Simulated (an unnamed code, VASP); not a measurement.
One calculation of YbAuS3, two programs

```
Yb S Au
1.0
     4.82410    0.00000    0.00000
     0.00000    4.82410    0.00000
     0.00000    0.00000    4.82410
Yb S Au
1 3 1
Cartesian
  0.0000 0.0000 0.0000
  0.0000 2.4121 2.4121
  2.4121 0.0000 2.4121
  2.4121 2.4121 0.0000
  2.4121 2.4121 2.4121
```

Change from the starting cell: species swapped into the CdNi3N type (Pm-3m, No. 221).

Alike in both runs: functional PBE; k mesh 4 × 4 × 4; occupations gaussian, width 0.1 eV; collinear spin.

The unnamed code relaxed the structure, and its values are those at the end. VASP's run is a single point on that final structure, the one shown.

|  | VASP | unnamed code |
| --- | --- | --- |
| version | VASP 6.6.1 | unnamed code |
| potentials or method | VASP PAW PBE potentials, release 64 (Yb, S, Au) | scalar-relativistic, plane waves, PAW |
| plane-wave cutoff (eV) | 520 | 420 |
| valence electrons in the cell | 53 | 61 |

```csv
,VASP,unnamed code,unnamed code less VASP
gap on the k mesh at the Fermi level (eV),none,none,-
pressure (GPa),0.0,0.2,+0.19
net moment per atom (μB),0.05,0.05,-0.004
size of the moment on the site where the two differ most (μB),0.23,0.21,-0.015
```

Site moments also hang on the region over which each program counts them. A gap of «none» marks a metal or a gap that the smearing closes. VASP's potentials hold 53 valence electrons a cell and the unnamed code's 61, so a difference there can come from the potentials and not from the codes.

Spin-orbit coupling is off throughout.

Time and hardware:

- unnamed code: 22 s of wall time on 1 thread of an Intel Xeon Platinum 8488C (Sapphire Rapids), started by `dft run input.yaml --threads 1 --pin off --max-ram 2560MiB --backend cpu --events-out ev --progress --plain --runs-dir out`.

Each time is that of a single run on a shared host, so it is rough. The unnamed code's time covers its whole relaxation, of 3 steps. The unnamed code was a development build. These times show the scale of the cost.
